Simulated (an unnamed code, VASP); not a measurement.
One calculation of Si4O7, two programs

```
Si O
1.0
     0.00000    4.23580   -2.68994
     0.00000   -4.23580   -2.68994
    -4.23580    0.00000    2.68994
Si O
4 7
Direct
  0.25000 0.75000 0.50000
  0.75000 0.25000 0.50000
  0.00000 0.00000 0.00000
  0.50000 0.50000 0.00000
  0.00000 0.30698 0.30698
  0.55698 0.75000 0.80698
  0.05698 0.25000 0.80698
  0.00000 0.69302 0.69302
  0.47913 0.19302 0.67215
  0.94302 0.75000 0.19302
  0.44302 0.25000 0.19302
```

Change from the starting cell: O vacancy; atom 9 moved 0.000 of the way to it and -0.125 Å across, host rigid.

Alike in both runs: task single point; functional PBE; k mesh 6 × 6 × 6; occupations gaussian, width 0.05 eV; no spin polarisation.

```csv
,VASP,unnamed code
version,VASP 6.6.1,unnamed code
potentials or method,"VASP PAW PBE potentials, release 64 (Si, O)","scalar-relativistic, plane waves, PAW"
plane-wave cutoff (eV),520,420
valence electrons in the cell,58,58
```

```csv
,VASP,unnamed code,unnamed code less VASP
gap on the k mesh at the Fermi level (eV),1.77,1.78,+0.011
least direct gap on the mesh (eV),2.21,2.22,+0.012
pressure (GPa),-1.3,-1.5,-0.22
"traceless stress, the component that is largest in VASP (GPa)",-2.45,-2.41,+0.047
rms of the force components (eV/Å),0.460,0.453,-0.0071
```

Atom by atom the forces differ by 0.012 eV/Å (rms over components). The functional is the same, so the differences come from potentials, cutoffs and numerics.

Cost of the runs:

|  | VASP | unnamed code |
| --- | --- | --- |
| wall time | not given | 11 s |
| run on | 1 core | 4 threads |
| processor | Intel Xeon Platinum 8488C (Sapphire Rapids) | Arm Neoverse V1 |
| launch command | `mpirun -np 1 vasp_std > vasp.out` | `dft run input.yaml --threads 4 --pin off --max-ram 8192MiB --backend cpu --events-out ev --progress --plain --runs-dir out` |

Each run was timed once on a shared host, so it is rough. A time includes anything else that the run computed. The unnamed code was a development build.
